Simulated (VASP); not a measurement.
# WS2 in VASP: a series of runs

The runs below take WS2 through single point, with PBE+D3(BJ).

Program: VASP 6.6.1. These are calculated values, not measurements. Logs are shortened: lines on timing, memory, paths and dates and some standing lists are left out, and cuts for length are marked.

## Step 1: The cell of the first run

The cell holds a slab with vacuum, 3 atoms: a = 3.616 Å, b = 3.616 Å, c = 32.000 Å, α = 90.00°, β = 90.00°, γ = 120.00°.

## Step 2: Single point, PBE+D3(BJ)

Contents of INCAR:

```
SYSTEM = WS2
  PREC = Accurate
  ENCUT = 400
  EDIFF = 1E-6
  ISMEAR = 0
  SIGMA = 0.1
  LREAL = .FALSE.
  LASPH = .TRUE.
  NELM = 120
  ALGO = Normal
  ISIF = 2
  LWAVE = .FALSE.
  LCHARG = .TRUE.
  LDIPOL = .TRUE.
  IDIPOL = 3
  DIPOL = 0.5 0.5 0.500
  GGA = PE
  IVDW = 12
  LELF = .TRUE.
  LVHAR = .TRUE.
  LVACPOTAV = .TRUE.
  NBANDS = 20
  GGA_COMPAT = .FALSE.
  NELMDL = -8
```

Contents of KPOINTS:

```
regular mesh
0
G
  6 6 1
  0 0 0
```

Contents of POSCAR:

```
WS2
1.0
    3.6158755200      0.0000000000      0.0000000000
   -1.8079377600      3.1314400572      0.0000000000
    0.0000000000      0.0000000000     32.0000000000
W S
1 2
Direct
    0.0000000000      0.0000000000      0.5000000000
    0.3333333333      0.6666666667      0.5479194503
    0.6666666667      0.3333333333      0.4520805497
```

Potentials or basis: VASP PAW PBE potentials, release 64 (W_sv, S).

Started as:

```sh
> cat potpaw_PBE.64/W_sv/POTCAR potpaw_PBE.64/S/POTCAR > POTCAR
> mpirun -np 1 vasp_std > vasp.out
```

OUTCAR:

```text
SYSTEM = WS2
   PREC = Accurate
   ENCUT = 400
   EDIFF = 1E-6
   ISMEAR = 0
   LREAL = .FALSE.
   LASPH = .TRUE.
   NELM = 120
   ISIF = 2
   GGA = PE
   IVDW = 12
   NELMDL = -8
 IVDW          = 12

 ion  position               nearest neighbor table
   1  0.000  0.000  0.500-   2 2.59   3 2.59   2 2.59   3 2.59   3 2.59   2 2.59
   2  0.333  0.667  0.548-   1 2.59   1 2.59   1 2.59
   3  0.667  0.333  0.452-   1 2.59   1 2.59   1 2.59

  LATTYP: Found a hexagonal cell.
 ALAT       =     3.6158755200
 C/A-ratio  =     8.8498621767

  Lattice vectors:

 A1 = (   3.6158755200,   0.0000000000,   0.0000000000)
 A2 = (  -1.8079377600,   3.1314400572,   0.0000000000)
 A3 = (   0.0000000000,   0.0000000000,  32.0000000000)

Analysis of symmetry for initial positions (statically):
=====================================================================
 Subroutine PRICEL returns:
 Original cell was already a primitive cell.

 Routine SETGRP: Setting up the symmetry group for a
 hexagonal supercell.

 Subroutine GETGRP returns: Found 12 space group operations
 (whereof 12 operations were pure point group operations)
 out of a pool of 24 trial point group operations.

The static configuration has the point symmetry D_3d.

Analysis of symmetry for dynamics (positions and initial velocities):
=====================================================================
 Subroutine PRICEL returns:
 Original cell was already a primitive cell.

 Routine SETGRP: Setting up the symmetry group for a
 hexagonal supercell.

 Subroutine GETGRP returns: Found 12 space group operations
 (whereof 12 operations were pure point group operations)
 out of a pool of 24 trial point group operations.

The dynamic configuration has the point symmetry D_3d.

 Subroutine INISYM returns: Found 12 space group operations
 (whereof 12 operations are pure point group operations),
 and found     1 'primitive' translations

----------------------------------------------------------------------------------------

                                     Primitive cell

  volume of cell :     362.3327

  direct lattice vectors                    reciprocal lattice vectors
     3.615875520  0.000000000  0.000000000     0.276558193  0.159670947  0.000000000
    -1.807937760  3.131440057  0.000000000     0.000000000  0.319341894  0.000000000
     0.000000000  0.000000000 32.000000000     0.000000000  0.000000000  0.031250000

  length of vectors
     3.615875520  3.615875520 32.000000000     0.319341894  0.319341894  0.031250000

  position of ions in fractional coordinates (direct lattice)
     0.000000000  0.000000000  0.500000000
     0.333333333  0.666666667  0.547919450
     0.666666667  0.333333333  0.452080550

  ion indices of the primitive-cell ions
   primitive index   ion index
                 1           1
                 2           2
                 3           3

----------------------------------------------------------------------------------------

 KPOINTS: regular mesh

Automatic generation of k-mesh.
 Grid dimensions read from file:
 generate k-points for:    6    6    1

 Generating k-lattice:

  Cartesian coordinates                     Fractional coordinates (reciprocal lattice)
     0.046093032  0.026611825  0.000000000     0.166666667  0.000000000  0.000000000
     0.000000000  0.053223649  0.000000000     0.000000000  0.166666667  0.000000000
     0.000000000  0.000000000  0.031250000     0.000000000  0.000000000  1.000000000

  Length of vectors
     0.053223649  0.053223649  0.031250000

  Shift w.r.t. Gamma in fractional coordinates (k-lattice)
     0.000000000  0.000000000  0.000000000

 Subroutine IBZKPT returns following result:
 ===========================================

 Found      7 irreducible k-points:

 Following reciprocal coordinates:
            Coordinates               Weight
  0.000000  0.000000  0.000000      1.000000
  0.166667 -0.000000  0.000000      6.000000
  0.333333 -0.000000  0.000000      6.000000
  0.500000 -0.000000  0.000000      3.000000
  0.166667  0.166667  0.000000      6.000000
  0.333333  0.166667  0.000000     12.000000
  0.333333  0.333333  0.000000      2.000000
   k-points           NKPTS =      7   k-points in BZ     NKDIM =      7   number of bands    NBANDS=     20
   number of dos      NEDOS =    301   number of ions     NIONS =      3
   total plane-waves  NPLWV = 120960
   dimension x,y,z NGX =    24 NGY =   24 NGZ =  210
   dimension x,y,z NGXF=    48 NGYF=   48 NGZF=  420
   ions per type =               1   2
   NGX,Y,Z   is equivalent  to a cutoff of  11.03, 11.03, 10.91 a.u.
   NGXF,Y,Z  is equivalent  to a cutoff of  22.07, 22.07, 21.82 a.u.
 SYSTEM =  WS2
   PREC   = accura    normal or accurate (medium, high low for compatibility)
   ISTART =      0    job   : 0-new  1-cont  2-samecut
   ICHARG =      2    charge: 1-file 2-atom 10-const
   ISPIN  =      1    spin polarized calculation?
   LNONCOLLINEAR =      F non collinear calculations
   LSORBIT =      F    spin-orbit coupling
   LASPH  =      T    aspherical Exc in radial PAW
   ENCUT  =  400.0 eV  29.40 Ry    5.42 a.u.   5.90  5.90 52.18*2*pi/ulx,y,z
   NELM   =    120;   NELMIN=  2; NELMDL= -8     # of ELM steps
   EDIFF  = 0.1E-05   stopping-criterion for ELM
   LREAL  =      F    real-space projection
   EDIFFG = 0.1E-04   stopping-criterion for IOM
   NSW    =      0    number of steps for IOM
   IBRION =     -1    ionic relax: 0-MD 1-quasi-New 2-CG
   NFREE  =      0    steps in history (QN), initial steepest desc. (CG)
   ISIF   =      2    stress and relaxation
   ISYM   =      2    0-nonsym 1-usesym 2-fastsym
   POTIM  = 0.5000    time-step for ionic-motion
   TEBEG  =    0.0;   TEEND  =   0.0 temperature during run
   PSTRESS=    0.0 pullay stress
   NELECT =      26.0000    total number of electrons
   NUPDOWN=      -1.0000    fix difference up-down
   EMIN   =  10.00;   EMAX   =-10.00  energy-range for DOS
   EFERMI =   0.00;   METHOD = LEGACY
   ISMEAR =     0;   SIGMA  =   0.10  broadening in eV -4-tet -1-fermi 0-gaus
   EFERMI_NEDOS =   21; number of points for ismear=-14 and -15
   IALGO  =     38    algorithm
   IMIX   =      4    mixing-type and parameters
     AMIX     =   0.40;   BMIX     =  1.00
     AMIX_MAG =   1.60;   BMIX_MAG =  1.00
  volume/ion in A,a.u.               =     120.78       815.05
  Fermi-wavevector in a.u.,A,eV,Ry     =   0.680294  1.285570  6.296779  0.462800
  Thomas-Fermi vector in A             =   1.758743
   LORBIT       =      0    0 simple, 1 ext, 2 COOP (PROOUT), +10 PAW based schemes
   GGA     = PE    functional components
   LHFCALC =     F    Hartree Fock is set to
   AEXX    =    0.0000 exact exchange contribution
   IVDW    =    12    specifies the selected vdW correction
   LEPSILON=     F    determine dielectric tensor
   LRPA    =     F    only Hartree local field effects (RPA)
 non-spin polarized calculation
 Gauss-broadening in eV      SIGMA  =   0.10
  energy-cutoff  :      400.00
  volume of cell :      362.33
 maximum number of plane-waves:      6603
 NGX is ok and might be reduce to    24
   NGX = 11   NGY = 11   NGZ =105

 dipolmoment           0.000000      0.000000      0.000000 electrons x Angstroem

 number of electron      26.0000010 magnetization

 dipolmoment           0.000000      0.000000     -0.000000 electrons x Angstroem

 Free energy of the ion-electron system (eV)
  ---------------------------------------------------
  ext. energy  EPLUGINS =         0.00000000
  ---------------------------------------------------
  free energy    TOTEN  =       -21.74308783 eV

  energy without entropy =      -21.73850922  energy(sigma->0) =      -21.74079852

 E-fermi :  -3.3825     XC(G=0):  -2.1606

 val. band max:       -3.4025394540   @ k =   0.0000   0.0000   0.0000
 cond. band min:      -3.2957313379   @ k =   0.3333   0.3333   0.0000
 fundamental gap:      0.1068081162
 Fermi energy:        -3.3825418392

 k-point     1 :       0.0000    0.0000    0.0000
  band No.  band energies     occupation
      1     -78.6642      2.00000
      2     -42.8002      2.00000
      3     -42.8002      2.00000
      4     -42.5664      2.00000
      5     -17.2720      2.00000
      6     -16.1372      2.00000
[... 12 lines left out ...]
     19       1.5572      0.00000
     20       1.6971      0.00000

 k-point     2 :       0.1667   -0.0000    0.0000
  band No.  band energies     occupation
      1     -78.6637      2.00000
      2     -42.8187      2.00000
      3     -42.8047      2.00000
      4     -42.5634      2.00000
      5     -17.0001      2.00000
      6     -16.1051      2.00000
[... 12 lines left out ...]
     19       1.9942      0.00000
     20       2.3025      0.00000

 k-point     3 :       0.3333   -0.0000    0.0000
  band No.  band energies     occupation
      1     -78.6626      2.00000
      2     -42.8555      2.00000
      3     -42.8138      2.00000
      4     -42.5574      2.00000
      5     -16.4018      2.00000
      6     -16.0123      2.00000
[... 12 lines left out ...]
     19       2.3012      0.00000
     20       3.1497      0.00000

 k-point     4 :       0.5000   -0.0000    0.0000
  band No.  band energies     occupation
      1     -78.6620      2.00000
      2     -42.8738      2.00000
      3     -42.8183      2.00000
      4     -42.5544      2.00000
      5     -16.1641      2.00000
      6     -15.8399      2.00000
[... 12 lines left out ...]
     19       1.6482      0.00000
     20       3.6702      0.00000

 k-point     5 :       0.1667    0.1667    0.0000
  band No.  band energies     occupation
      1     -78.6629      2.00000
      2     -42.8429      2.00000
      3     -42.8150      2.00000
      4     -42.5589      2.00000
      5     -16.5497      2.00000
      6     -16.0527      2.00000
[... 12 lines left out ...]
     19       2.6721      0.00000
     20       2.7479      0.00000

 k-point     6 :       0.3333    0.1667    0.0000
  band No.  band energies     occupation
      1     -78.6620      2.00000
      2     -42.8644      2.00000
      3     -42.8277      2.00000
      4     -42.5544      2.00000
      5     -16.0952      2.00000
      6     -15.9239      2.00000
[... 12 lines left out ...]
     19       2.7184      0.00000
     20       3.8170      0.00000

 k-point     7 :       0.3333    0.3333    0.0000
  band No.  band energies     occupation
      1     -78.6618      2.00000
      2     -42.8518      2.00000
      3     -42.8518      2.00000
      4     -42.5529      2.00000
      5     -15.9068      2.00000
      6     -15.9068      2.00000
[... 12 lines left out ...]
     19       3.8532      0.00000
     20       3.8532      0.00000

------------------------ aborting loop because EDIFF is reached ----------------------------------------

 vacuum level on the upper side and lower side of the slab       (xc-potential included)        -0.131        -0.131

 Edisp (eV)   -0.70611

 E8    (eV) :    -0.3181

  FORCE on cell =-STRESS in cart. coord.  units (eV):
  Direction    XX          YY          ZZ          XY          YZ          ZX
  --------------------------------------------------------------------------------------
  -------------------------------------------------------------------------------------
  Total      -9.87016    -9.87016    -5.73980    -0.00000     0.00000    -0.00000
  in kB     -43.64426   -43.64426   -25.38049    -0.00000     0.00000    -0.00000
  external pressure =      -37.56 kB  Pullay stress =        0.00 kB

 VOLUME and BASIS-vectors are now :
 -----------------------------------------------------------------------------
  energy-cutoff  :      400.00
  volume of cell :      362.33
      direct lattice vectors                 reciprocal lattice vectors
     3.615875520  0.000000000  0.000000000     0.276558193  0.159670947  0.000000000
    -1.807937760  3.131440057  0.000000000     0.000000000  0.319341894  0.000000000
     0.000000000  0.000000000 32.000000000     0.000000000  0.000000000  0.031250000

 POSITION                                       TOTAL-FORCE (eV/Angst)
 -----------------------------------------------------------------------------------
      0.00000      0.00000     16.00000        -0.000000     -0.000000     -0.000000
     -0.00000      2.08763     17.53342         0.000000     -0.000000     -1.864419
      1.80794      1.04381     14.46658        -0.000000      0.000000      1.864419
 -----------------------------------------------------------------------------------
    total drift:                                0.000000     -0.000000     -0.000000

  FREE ENERGIE OF THE ION-ELECTRON SYSTEM (eV)
  ---------------------------------------------------
  free  energy   TOTEN  =       -22.4491991670 eV

  energy  without entropy=      -22.4446205496  energy(sigma->0) =      -22.44690986

 vacuum level on the upper side and lower side of the slab         1.901         1.901
```

It took 57 s on 1 thread of Intel Xeon (Emerald Rapids), shared host; peak memory 0.33 GiB.

Results:

```
Free energy                     : -22.4492 eV
Largest force                   : 1.864 eV/Å
Band gap on the k mesh          : zero (bands 13 and 14 overlap by 0.79 eV)
Dispersion energy per atom      : -0.235 eV
Work function of the upper face : 5.28 eV
Work function of the lower face : 5.28 eV
```

Forces on the atoms (eV/Å):
```
W    0.000  0.000  0.000
S    0.000  0.000 -1.864
S    0.000  0.000  1.864
```

Levels at points of the mesh, in eV from the Fermi level:
```csv
k point,band 9,band 10,band 11,band 12,band 13,band 14,band 15,band 16,band 17,band 18
"(0.00, 0.00, 0.00)",-3.93,-2.16,-1.10,-1.10,-0.71,-0.71,-0.02,2.83,2.83,3.83
"(0.50, 0.00, 0.00)",-3.84,-3.78,-2.61,-2.17,-1.16,0.56,0.95,3.09,3.67,4.43
```

Caveat: spin-orbit coupling is left out, which moves the levels of the heavy elements.

[end of part 1 of 2]

The gap in the log of VASP goes by the Fermi energy; the results here count the filled bands.